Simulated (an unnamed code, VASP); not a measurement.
**One calculation of Ag2WS4, two programs**

```
Ag W S
1.0
     0.00000    4.67523    4.67523
     4.67523    0.00000    4.67523
     4.67523    4.67523    0.00000
Ag W S
2 1 4
Direct
  0.00000 0.00000 0.00000
  0.75000 0.75000 0.75000
  0.50000 0.50000 0.50000
  0.36456 0.36456 0.36456
  0.36456 0.36456 0.90631
  0.36456 0.90631 0.36456
  0.90631 0.36456 0.36456
```

Alike in both runs: functional PBE; k mesh 3 × 3 × 3; occupations gaussian, width 0.15 eV; no spin polarisation.

The unnamed code relaxed the structure, and its values are those at the end. VASP's run is a single point on that final structure, the one shown.

|  | VASP | unnamed code |
| --- | --- | --- |
| version | VASP 6.6.1 | unnamed code |
| potentials or method | VASP PAW PBE potentials, release 64 (Ag, W_sv, S) | scalar-relativistic, plane waves, PAW |
| plane-wave cutoff (eV) | 500 | 420 |
| valence electrons in the cell | 60 | 76 |

VASP gave:

* gap on the k mesh at the Fermi level (eV): none
* pressure (GPa): 0.1
* rms of the force components (eV/Å): 0.015

Task: Which values does the unnamed code return?

Result: gap on the k mesh at the Fermi level (eV): none; pressure (GPa): 0.1; rms of the force components (eV/Å): 0.011.

A gap of «none» marks a metal or a gap that the smearing closes. VASP's potentials hold 60 valence electrons a cell and the unnamed code's 76, so a difference there can come from the potentials and not from the codes.

The k mesh is coarse, so the values compare programs but aren't converged. Neither program's run includes spin-orbit coupling.

Time and hardware:

|  | unnamed code | VASP |
| --- | --- | --- |
| wall time | 26 s | not given |
| run on | 1 thread | 1 core |
| processor | Intel Xeon Platinum 8259CL (Skylake/Cascade Lake) | Intel Xeon 8481C |
| launch command | `dft run input.yaml --threads 1 --pin off --max-ram 2560MiB --backend cpu --events-out ev --progress --plain --runs-dir out` | `mpirun -np 1 vasp_std > vasp.out` |

Each run was timed once on a host shared with other jobs, which can slow it. The unnamed code's time covers its whole relaxation, of 7 steps. The unnamed code was a development build.
